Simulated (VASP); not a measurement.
# Sn3GeO4 (P4mm) in VASP: notebook

The runs below take Sn3GeO4 through relaxation of cell and atoms, relaxation of shape and atoms at fixed volume, with PBE.

Program: VASP 6.6.1. These are calculated values, not measurements. Logs are shortened: lines on timing, memory, paths and dates and some standing lists are left out, and cuts for length are marked.

## (1) The cell of the first run

The structure is tetragonal, space group P4mm (No. 99). Conventional cell: a = 3.811 Å, b = 3.811 Å, c = 9.898 Å, α = 90.00°, β = 90.00°, γ = 90.00°. Sn (site symmetry 4mm) has 4 O at 2.24 Å within 3.0 Å. Sn (site symmetry 4mm) has 4 O at 2.24 Å within 3.0 Å. Sn (site symmetry 4mm) has 4 O at 2.24 Å within 3.0 Å. Within 2.8 Å of Ge (site symmetry 4mm) lie 4 O at 2.14 Å. O (site symmetry 2mm) has 4 Sn at 2.24 Å and 4 O at 2.69 Å within 3.0 Å. Within 2.8 Å of O (site symmetry 2mm) lie 2 Ge at 2.14 Å and 2 Sn at 2.24 Å and 4 O at 2.69 Å.

## (2) Relaxation of cell and atoms, PBE

INCAR reads:

```
SYSTEM = Sn3GeO4
  PREC = Accurate
  ENCUT = 600
  EDIFF = 1E-7
  ISMEAR = 0
  SIGMA = 0.02
  LREAL = .False.
  LASPH = .True.
  NELM = 120
  ALGO = Normal
  ISIF = 3
  LWAVE = .False.
  LCHARG = .False.
  GGA = PE
  IBRION = 2
  NSW = 100
  EDIFFG = -0.01
  GGA_COMPAT = .False.
  NELMIN = 4
```

KPOINTS reads:

```
regular mesh
0
Gamma
  8 8 4
  0 0 0
```

POSCAR reads:

```
Sn3GeO4
1.0
    3.8105637000      0.0000000000      0.0000000000
    0.0000000000      3.8105637000      0.0000000000
    0.0000000000      0.0000000000      9.8978652000
Sn Ge O
3 1 4
Direct
    0.5000000000      0.5000000000      0.1243020000
    0.5000000000      0.5000000000      0.6092240000
    0.0000000000      0.0000000000      0.8857500000
    0.0000000000      0.0000000000      0.3918130000
    0.0000000000      0.5000000000      0.0045120000
    0.0000000000      0.5000000000      0.4899430000
    0.5000000000      0.0000000000      0.0045120000
    0.5000000000      0.0000000000      0.4899430000
```

Potentials or basis: VASP PAW PBE potentials, release 64 (Sn_d, Ge_d, O).

Command:

```
> cat potpaw_PBE.64/Sn_d/POTCAR potpaw_PBE.64/Ge_d/POTCAR potpaw_PBE.64/O/POTCAR > POTCAR
> mpirun -np 1 vasp_std > vasp.out
```

OUTCAR:

```text
SYSTEM = Sn3GeO4
   PREC = Accurate
   ENCUT = 600
   EDIFF = 1E-7
   ISMEAR = 0
   LREAL = .False.
   LASPH = .True.
   NELM = 120
   ISIF = 3
   GGA = PE
   IBRION = 2
   NSW = 100
   EDIFFG = -0.01
   NELMIN = 4

 ion  position               nearest neighbor table
   1  0.500  0.500  0.124-   5 2.24   7 2.24   7 2.24   5 2.24   3 3.58   3 3.58   3 3.58   3 3.58

   2  0.500  0.500  0.609-   6 2.24   8 2.24   8 2.24   6 2.24
   3  0.000  0.000  0.886-   5 2.24   7 2.24   5 2.24   7 2.24   1 3.58   1 3.58   1 3.58   1 3.58

   4  0.000  0.000  0.392-   6 2.14   8 2.14   6 2.14   8 2.14
   5  0.000  0.500  0.005-   3 2.24   3 2.24   1 2.24   1 2.24
   6  0.000  0.500  0.490-   4 2.14   4 2.14   2 2.24   2 2.24
   7  0.500  0.000  0.005-   3 2.24   3 2.24   1 2.24   1 2.24
   8  0.500  0.000  0.490-   4 2.14   4 2.14   2 2.24   2 2.24

  LATTYP: Found a simple tetragonal cell.
 ALAT       =     3.8105637000
 C/A-ratio  =     2.5974805775

  Lattice vectors:

 A1 = (   3.8105637000,   0.0000000000,   0.0000000000)
 A2 = (   0.0000000000,   3.8105637000,   0.0000000000)
 A3 = (   0.0000000000,   0.0000000000,   9.8978652000)

Analysis of symmetry for initial positions (statically):
=====================================================================
 Subroutine PRICEL returns:
 Original cell was already a primitive cell.

 Routine SETGRP: Setting up the symmetry group for a
 simple tetragonal supercell.

 Subroutine GETGRP returns: Found  8 space group operations
 (whereof  8 operations were pure point group operations)
 out of a pool of 16 trial point group operations.

The static configuration has the point symmetry C_4v.

Analysis of symmetry for dynamics (positions and initial velocities):
=====================================================================
 Subroutine PRICEL returns:
 Original cell was already a primitive cell.

 Routine SETGRP: Setting up the symmetry group for a
 simple tetragonal supercell.

 Subroutine GETGRP returns: Found  8 space group operations
 (whereof  8 operations were pure point group operations)
 out of a pool of 16 trial point group operations.

The dynamic configuration has the point symmetry C_4v.

 Subroutine INISYM returns: Found  8 space group operations
 (whereof  8 operations are pure point group operations),
 and found     1 'primitive' translations

----------------------------------------------------------------------------------------

                                     Primitive cell

  volume of cell :     143.7209

  direct lattice vectors                    reciprocal lattice vectors
     3.810563700  0.000000000  0.000000000     0.262428365  0.000000000  0.000000000
     0.000000000  3.810563700  0.000000000     0.000000000  0.262428365  0.000000000
     0.000000000  0.000000000  9.897865200     0.000000000  0.000000000  0.101031887

  length of vectors
     3.810563700  3.810563700  9.897865200     0.262428365  0.262428365  0.101031887

  position of ions in fractional coordinates (direct lattice)
     0.500000000  0.500000000  0.124302000
     0.500000000  0.500000000  0.609224000
     0.000000000  0.000000000  0.885750000
     0.000000000  0.000000000  0.391813000
     0.000000000  0.500000000  0.004512000
     0.000000000  0.500000000  0.489943000
     0.500000000  0.000000000  0.004512000
     0.500000000  0.000000000  0.489943000

  ion indices of the primitive-cell ions
   primitive index   ion index
                 1           1
                 2           2
                 3           3
                 4           4
                 5           5
                 6           6
                 7           7
                 8           8

----------------------------------------------------------------------------------------

 KPOINTS: regular mesh

Automatic generation of k-mesh.
 Grid dimensions read from file:
 generate k-points for:    8    8    4

 Generating k-lattice:

  Cartesian coordinates                     Fractional coordinates (reciprocal lattice)
     0.032803546  0.000000000  0.000000000     0.125000000  0.000000000  0.000000000
     0.000000000  0.032803546  0.000000000     0.000000000  0.125000000  0.000000000
     0.000000000  0.000000000  0.025257972     0.000000000  0.000000000  0.250000000

  Length of vectors
     0.032803546  0.032803546  0.025257972

  Shift w.r.t. Gamma in fractional coordinates (k-lattice)
     0.000000000  0.000000000  0.000000000

 Subroutine IBZKPT returns following result:
 ===========================================

 Found     45 irreducible k-points:

 Following reciprocal coordinates:
            Coordinates               Weight
  0.000000  0.000000  0.000000      1.000000
  0.125000  0.000000  0.000000      4.000000
  0.250000  0.000000  0.000000      4.000000
  0.375000  0.000000  0.000000      4.000000
  0.500000  0.000000  0.000000      2.000000
  0.125000  0.125000  0.000000      4.000000
[... 16 lines left out ...]
  0.375000  0.125000  0.250000     16.000000
  0.500000  0.125000  0.250000      8.000000
 [... further k-points ...]
   k-points           NKPTS =     45   k-points in BZ     NKDIM =     45   number of bands    NBANDS=     48
   number of dos      NEDOS =    301   number of ions     NIONS =      8
   total plane-waves  NPLWV =  72000
   dimension x,y,z NGX =    30 NGY =   30 NGZ =   80
   dimension x,y,z NGXF=    60 NGYF=   60 NGZF=  160
   ions per type =               3   1   4
   NGX,Y,Z   is equivalent  to a cutoff of  13.09, 13.09, 13.44 a.u.
   NGXF,Y,Z  is equivalent  to a cutoff of  26.18, 26.18, 26.87 a.u.
 SYSTEM =  Sn3GeO4
   PREC   = accura    normal or accurate (medium, high low for compatibility)
   ISTART =      0    job   : 0-new  1-cont  2-samecut
   ICHARG =      2    charge: 1-file 2-atom 10-const
   ISPIN  =      1    spin polarized calculation?
   LNONCOLLINEAR =      F non collinear calculations
   LSORBIT =      F    spin-orbit coupling
   LASPH  =      T    aspherical Exc in radial PAW
   ENCUT  =  600.0 eV  44.10 Ry    6.64 a.u.   7.61  7.61 19.77*2*pi/ulx,y,z
   NELM   =    120;   NELMIN=  4; NELMDL= -5     # of ELM steps
   EDIFF  = 0.1E-06   stopping-criterion for ELM
   LREAL  =      F    real-space projection
   EDIFFG = -.1E-01   stopping-criterion for IOM
   NSW    =    100    number of steps for IOM
   IBRION =      2    ionic relax: 0-MD 1-quasi-New 2-CG
   NFREE  =      1    steps in history (QN), initial steepest desc. (CG)
   ISIF   =      3    stress and relaxation
   ISYM   =      2    0-nonsym 1-usesym 2-fastsym
   POTIM  = 0.5000    time-step for ionic-motion
   TEBEG  =    0.0;   TEEND  =   0.0 temperature during run
   PSTRESS=    0.0 pullay stress
   NELECT =      80.0000    total number of electrons
   NUPDOWN=      -1.0000    fix difference up-down
   EMIN   =  10.00;   EMAX   =-10.00  energy-range for DOS
   EFERMI =   0.00;   METHOD = LEGACY
   ISMEAR =     0;   SIGMA  =   0.02  broadening in eV -4-tet -1-fermi 0-gaus
   EFERMI_NEDOS =   21; number of points for ismear=-14 and -15
   IALGO  =     38    algorithm
   IMIX   =      4    mixing-type and parameters
     AMIX     =   0.40;   BMIX     =  1.00
     AMIX_MAG =   1.60;   BMIX_MAG =  1.00
  volume/ion in A,a.u.               =      17.97       121.23
  Fermi-wavevector in a.u.,A,eV,Ry     =   1.346681  2.544859 24.674853  1.813551
  Thomas-Fermi vector in A             =   2.474493
   LORBIT       =      0    0 simple, 1 ext, 2 COOP (PROOUT), +10 PAW based schemes
   GGA     = PE    functional components
   LHFCALC =     F    Hartree Fock is set to
   AEXX    =    0.0000 exact exchange contribution
   IVDW    =     0    specifies the selected vdW correction
   LEPSILON=     F    determine dielectric tensor
   LRPA    =     F    only Hartree local field effects (RPA)
 conjugate gradient relaxation of ions
 non-spin polarized calculation
 Gauss-broadening in eV      SIGMA  =   0.02
  energy-cutoff  :      600.00
  volume of cell :      143.72
 maximum number of plane-waves:      4831
   NGX = 15   NGY = 15   NGZ = 39

--------------------------------------- Ionic step        1  -------------------------------------------

 number of electron      80.0000038 magnetization

 Free energy of the ion-electron system (eV)
  ---------------------------------------------------
  ext. energy  EPLUGINS =         0.00000000
  ---------------------------------------------------
  free energy    TOTEN  =       -45.61588566 eV

  energy without entropy =      -45.61588566  energy(sigma->0) =      -45.61588566

------------------------ aborting loop because EDIFF is reached ----------------------------------------

  FORCE on cell =-STRESS in cart. coord.  units (eV):
  Direction    XX          YY          ZZ          XY          YZ          ZX
  --------------------------------------------------------------------------------------
  -------------------------------------------------------------------------------------
  Total        0.1184472      0.1184472      0.1315117      0.0000000      0.0000000     -0.0000000
  in kB        1.3204306      1.3204306      1.4660713      0.0000000      0.0000000     -0.0000000
  external PRESSURE =       1.3689775 kB  Pullay stress =       0.0000000 kB
[... 195 lines left out ...]
  energy  without entropy=      -45.6166064976  energy(sigma->0) =      -45.61660650

--------------------------------------- Ionic step        6  -------------------------------------------

 number of electron      80.0000035 magnetization

 Free energy of the ion-electron system (eV)
  ---------------------------------------------------
  ext. energy  EPLUGINS =         0.00000000
  ---------------------------------------------------
  free energy    TOTEN  =       -45.61676588 eV

  energy without entropy =      -45.61676588  energy(sigma->0) =      -45.61676588

 E-fermi :   5.8285     XC(G=0):  -9.9562

 val. band max:        5.6614478365   @ k =   0.1250   0.1250   0.0000
 cond. band min:       6.4257412447   @ k =   0.5000   0.5000   0.0000
 fundamental gap:      0.7642934082
 Fermi energy:         5.8285485724

 k-point     1 :       0.0000    0.0000    0.0000
  band No.  band energies     occupation
      1     -19.0114      2.00000
      2     -18.9508      2.00000
      3     -18.9410      2.00000
      4     -18.9410      2.00000
      5     -18.9284      2.00000
      6     -15.8628      2.00000
[... 1213 lines left out ...]
     47      11.0175      0.00000
     48      11.3139      0.00000

 [... further k-points ...]
[... 5 lines left out ...]
  --------------------------------------------------------------------------------------
  -------------------------------------------------------------------------------------
  Total        0.0557180      0.0557180     -0.0753997      0.0000000      0.0000000      0.0000000
  in kB        0.6231742      0.6231742     -0.8433026      0.0000000      0.0000000      0.0000000
  external PRESSURE =       0.1343486 kB  Pullay stress =       0.0000000 kB
[... 23 lines left out ...]
  FREE ENERGIE OF THE ION-ELECTRON SYSTEM (eV)
  ---------------------------------------------------
  free  energy   TOTEN  =       -45.6167658822 eV

  energy  without entropy=      -45.6167658822  energy(sigma->0) =      -45.61676588

 reached required accuracy - stopping structural energy minimisation
```

It took 25 min on 1 thread of Oxide Virtual Turin-like, shared host; peak memory 0.44 GiB.

What came out:

- Free energy: -45.6168 eV
- Relaxed volume: 17.91 Å³/atom
- Relaxed cell: a = 3.809 Å, b = 3.809 Å, c = 9.876 Å, α = 90.00°, β = 90.00°, γ = 90.00°
- Space group after relaxing (to 0.1 Å): P4mm (No. 99)
- Energy gained by relaxing: 0.1 meV/atom
- Ionic steps: 6
- Pressure after relaxing: 0.0 GPa
- Largest force after relaxing: 0.009 eV/Å
- Band gap on the k mesh: 0.76 eV (least direct gap 1.65 eV)

Forces on the atoms (eV/Å):
```
Sn   0.000  0.000  0.008
Sn   0.000  0.000  0.007
Sn   0.000  0.000 -0.009
Ge   0.000  0.000 -0.005
O    0.000  0.000  0.001
O    0.000  0.000 -0.002
O    0.000  0.000  0.001
O    0.000  0.000 -0.002
```

Step by step:
| step | energy change (eV) | largest force (eV/Å) | pressure (GPa) | volume (Å³) |
| --- | --- | --- | --- | --- |
| 1 | 0.0000 | 0.0819 | 0.14 | 143.72 |
| 2 | -0.0003 | 0.0275 | -0.25 | 144.04 |
| 3 | -0.0004 | 0.0175 | -0.12 | 143.92 |
| 4 | -0.0006 | 0.0111 | -0.07 | 143.73 |
| 5 | -0.0007 | 0.0058 | -0.01 | 143.40 |
| 6 | -0.0009 | 0.0088 | 0.01 | 143.25 |

Final structure:
```
Sn Ge O
1.0
     3.80856    0.00000    0.00000
     0.00000    3.80856    0.00000
     0.00000    0.00000    9.87584
Sn Ge O
3 1 4
Direct
  0.50000 0.50000 0.12500
  0.50000 0.50000 0.60989
  0.00000 0.00000 0.88508
  0.00000 0.00000 0.39122
  0.00000 0.50000 0.00450
  0.00000 0.50000 0.48991
  0.50000 0.00000 0.00450
  0.50000 0.00000 0.48991
```

Caveat: spin-orbit coupling is left out, which moves the levels of the heavy elements.

## (3) Relaxation of shape and atoms at fixed volume, PBE (19.04 Å³/atom)

This run uses another cell than the first one, of 19.04 Å³/atom.

INCAR reads:

```
SYSTEM = Sn3GeO4
ALGO = Normal
EDIFF = 1E-7
EDIFFG = -0.01
ENCUT = 600
GGA = PE
GGA_COMPAT = .FALSE.
IBRION = 2
ISIF = 4
ISMEAR = 0
LASPH = .TRUE.
LCHARG = .FALSE.
LREAL = .FALSE.
LWAVE = .FALSE.
NELM = 120
NELMIN = 4
NSW = 50
PREC = Accurate
SIGMA = 0.02
```

KPOINTS reads:

```
k-points
0
G
  8 8 4
  0 0 0
```

POSCAR reads:

```
Sn3GeO4
1.0
    3.8579571886      0.0000000000      0.0000000000
    0.0000000000      3.8579571886      0.0000000000
    0.0000000000      0.0000000000     10.2355466984
Sn Ge O
3 1 4
Direct
    0.5000000000      0.5000000000      0.1213835397
    0.5000000000      0.5000000000      0.6063605034
    0.0000000000      0.0000000000      0.8886023630
    0.0000000000      0.0000000000      0.3941706610
    0.0000000000      0.5000000000      0.0046371959
    0.0000000000      0.5000000000      0.4901037706
    0.5000000000      0.0000000000      0.0046371959
    0.5000000000      0.0000000000      0.4901037706
```

Potentials or basis: VASP PAW PBE potentials, release 64 (Sn_d, Ge_d, O).

Command:

```
> cat potpaw_PBE.64/Sn_d/POTCAR potpaw_PBE.64/Ge_d/POTCAR potpaw_PBE.64/O/POTCAR > POTCAR
> mpirun -np 1 vasp_std > vasp.out
```

OUTCAR:

```text
SYSTEM = Sn3GeO4
   EDIFF = 1E-7
   EDIFFG = -0.01
   ENCUT = 600
   GGA = PE
   IBRION = 2
   ISIF = 4
   ISMEAR = 0
   LASPH = .TRUE.
   LREAL = .FALSE.
   NELM = 120
   NELMIN = 4
   NSW = 50
   PREC = Accurate

 ion  position               nearest neighbor table
   1  0.500  0.500  0.121-   5 2.27   7 2.27   7 2.27   5 2.27   3 3.62   3 3.62   3 3.62   3 3.62

   2  0.500  0.500  0.606-   6 2.27   8 2.27   8 2.27   6 2.27
   3  0.000  0.000  0.889-   5 2.27   7 2.27   5 2.27   7 2.27   1 3.62   1 3.62   1 3.62   1 3.62

   4  0.000  0.000  0.394-   6 2.16   8 2.16   6 2.16   8 2.16
   5  0.000  0.500  0.005-   3 2.27   3 2.27   1 2.27   1 2.27
   6  0.000  0.500  0.490-   4 2.16   4 2.16   2 2.27   2 2.27
   7  0.500  0.000  0.005-   3 2.27   3 2.27   1 2.27   1 2.27
   8  0.500  0.000  0.490-   4 2.16   4 2.16   2 2.27   2 2.27

  LATTYP: Found a simple tetragonal cell.
 ALAT       =     3.8579571886
[... 535 lines left out ...]
  ---------------------------------------------------
  ext. energy  EPLUGINS =         0.00000000
  ---------------------------------------------------
  free energy    TOTEN  =       -45.59387071 eV

  energy without entropy =      -45.59387071  energy(sigma->0) =      -45.59387071

 E-fermi :   5.1341     XC(G=0):  -9.5949

 val. band max:        4.9758469011   @ k =   0.1250   0.1250   0.0000
 cond. band min:       6.1251521175   @ k =   0.5000   0.5000   0.0000
 fundamental gap:      1.1493052165
 Fermi energy:         5.1341162413

 k-point     1 :       0.0000    0.0000    0.0000
  band No.  band energies     occupation
      1     -19.5834      2.00000
      2     -19.5273      2.00000
      3     -19.5180      2.00000
      4     -19.5180      2.00000
      5     -19.5064      2.00000
      6     -16.4336      2.00000
[... 1213 lines left out ...]
     47      10.4186      0.00000
     48      10.6878      0.00000

 [... further k-points ...]
[... 5 lines left out ...]
  --------------------------------------------------------------------------------------
  -------------------------------------------------------------------------------------
  Total       -0.9049306     -0.9049306     -0.9041706      0.0000000     -0.0000000      0.0000000
  in kB       -9.5169989     -9.5169989     -9.5090060      0.0000000     -0.0000000      0.0000000
  external PRESSURE =      -9.5143346 kB  Pullay stress =       0.0000000 kB
[... 23 lines left out ...]
  FREE ENERGIE OF THE ION-ELECTRON SYSTEM (eV)
  ---------------------------------------------------
  free  energy   TOTEN  =       -45.5938707119 eV

  energy  without entropy=      -45.5938707119  energy(sigma->0) =      -45.59387071

 reached required accuracy - stopping structural energy minimisation
```

CONTCAR:

```text
Sn3GeO4
   1.00000000000000
     3.8266557357871500   -0.0000000000000000   -0.0000000000000000
     0.0000000000000000    3.8266557357871500    0.0000000000000000
    -0.0000000000000000    0.0000000000000000   10.4036819393318218
  Sn              Ge              O
     3     1     4
Direct
     0.5000000000000000    0.5000000000000000    0.1188385427909636
     0.5000000000000000    0.5000000000000000    0.6040046886243203
     0.0000000000000000    0.0000000000000000    0.8910837990369878
     0.0000000000000000    0.0000000000000000    0.3961998765595543
     0.0000000000000000    0.5000000000000000    0.0046579279166244
     1.0000000000000000    0.5000000000000000    0.4902781186274612
     0.5000000000000000    0.0000000000000000    0.0046579279166244
     0.5000000000000000    0.0000000000000000    0.4902781186274612

  0.00000000E+00  0.00000000E+00  0.00000000E+00
  0.00000000E+00  0.00000000E+00  0.00000000E+00
  0.00000000E+00  0.00000000E+00  0.00000000E+00
  0.00000000E+00  0.00000000E+00  0.00000000E+00
  0.00000000E+00  0.00000000E+00  0.00000000E+00
  0.00000000E+00  0.00000000E+00  0.00000000E+00
  0.00000000E+00  0.00000000E+00  0.00000000E+00
  0.00000000E+00  0.00000000E+00  0.00000000E+00
```

It took 37 min on 1 thread of Oxide Virtual Turin-like, shared host; peak memory 0.5 GiB.

What came out:

| Quantity | Value |
| --- | --- |
| Free energy | -45.5939 eV |
| Energy gained by relaxing | 2.5 meV/atom |
| Ionic steps | 9 |
| Pressure after relaxing | -1.0 GPa |
| Band gap on the k mesh | 1.15 eV (least direct gap 1.68 eV) |

Forces in eV/Å, atoms in the order of the input:
```
Sn   0.000  0.000  0.003
Sn   0.000  0.000 -0.002
Sn   0.000  0.000 -0.002
Ge   0.000  0.000  0.000
O    0.000  0.000  0.001
O    0.000  0.000 -0.001
O    0.000  0.000  0.001
O    0.000  0.000 -0.001
```

Step by step:
| step | energy change (eV) | largest force (eV/Å) | pressure (GPa) | volume (Å³) |
| --- | --- | --- | --- | --- |
| 1 | 0.0000 | 0.3097 | -2.59 | 152.34 |
| 2 | -0.0125 | 0.0888 | -1.79 | 152.34 |
| 3 | -0.0144 | 0.0743 | -1.36 | 152.34 |
| 4 | -0.0180 | 0.0283 | -1.21 | 152.34 |
| 5 | -0.0195 | 0.0766 | -0.98 | 152.34 |
| 6 | -0.0195 | 0.0687 | -1.01 | 152.34 |
| 7 | -0.0199 | 0.0313 | -0.95 | 152.34 |
| 8 | -0.0199 | 0.0192 | -0.96 | 152.34 |
| 9 | -0.0199 | 0.0029 | -0.95 | 152.34 |

Final structure:
```cif
data_structure
_symmetry_space_group_name_H-M 'P 1'
_symmetry_Int_Tables_number 1
_cell_length_a 3.8267
_cell_length_b 3.8267
_cell_length_c 10.4037
_cell_angle_alpha 90.000
_cell_angle_beta 90.000
_cell_angle_gamma 90.000
_cell_volume 152.34
loop_
_atom_site_label
_atom_site_type_symbol
_atom_site_fract_x
_atom_site_fract_y
_atom_site_fract_z
_atom_site_occupancy
Sn1 Sn 0.50000 0.50000 0.11884 1
Sn2 Sn 0.50000 0.50000 0.60400 1
Sn3 Sn 0.00000 0.00000 0.89108 1
Ge1 Ge 0.00000 0.00000 0.39620 1
O1 O 0.00000 0.50000 0.00466 1
O2 O 0.00000 0.50000 0.49028 1
O3 O 0.50000 0.00000 0.00466 1
O4 O 0.50000 0.00000 0.49028 1
```

Caveat: spin-orbit coupling is left out, which moves the levels of the heavy elements.
